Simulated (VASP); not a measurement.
Input of a VASP 6.6.1 run:

INCAR

```
PREC = Accurate ; ENCUT = 520
EDIFF = 1E-7 ; ISMEAR = -1
SIGMA = 0.08 ; LREAL = False
LASPH = True ; NELM = 150
ALGO = Normal ; ISIF = 2
LWAVE = False ; LCHARG = False
ISPIN = 2 ; MAGMOM = 7 7
LORBIT = 11 ; LMAXMIX = 6
GGA = CA ; NBANDS = 28
```

Contents of KPOINTS:

```
regular mesh
0
Gamma
  10 10 5
```

The input POSCAR:

```
Eu
1.0
    1.7387634694     -3.0296394857      0.0000000000
    1.7387634694      3.0296394857      0.0000000000
    0.0000000000      0.0000000000      5.5206078673
Eu
2
Direct
    0.8368671400      0.1631328600      0.7500000000
    0.1631328600      0.8368671400      0.2500000000
```

Potentials or basis: VASP PAW PBE potentials, release 64 (Eu).

The run is started by

```sh
$ cat potpaw_PBE.64/Eu/POTCAR > POTCAR
$ mpirun -np 1 vasp_std > vasp.out
```

Question: What does it give for the net moment?

Answer: 14.38 μB per cell.

Question: Estimate the largest force.

Answer: 0.022 eV/Å.

Question: Estimate the site moments.

Answer: Eu +6.66 μB.

Forces in eV/Å, atoms in the order of the input:
```
Eu   0.000  0.022  0.000
Eu   0.000 -0.022  0.000
```

Caveat: the PAW data sets were made with another functional, which shifts forces and pressure a little. The state reached can hang on the start; a lower one may exist.

Run time: the LDA single point behind this (2 atoms in its input) took 5.6 min on one MPI rank of AMD EPYC 9R14 (Zen 4). The host was shared with other jobs.
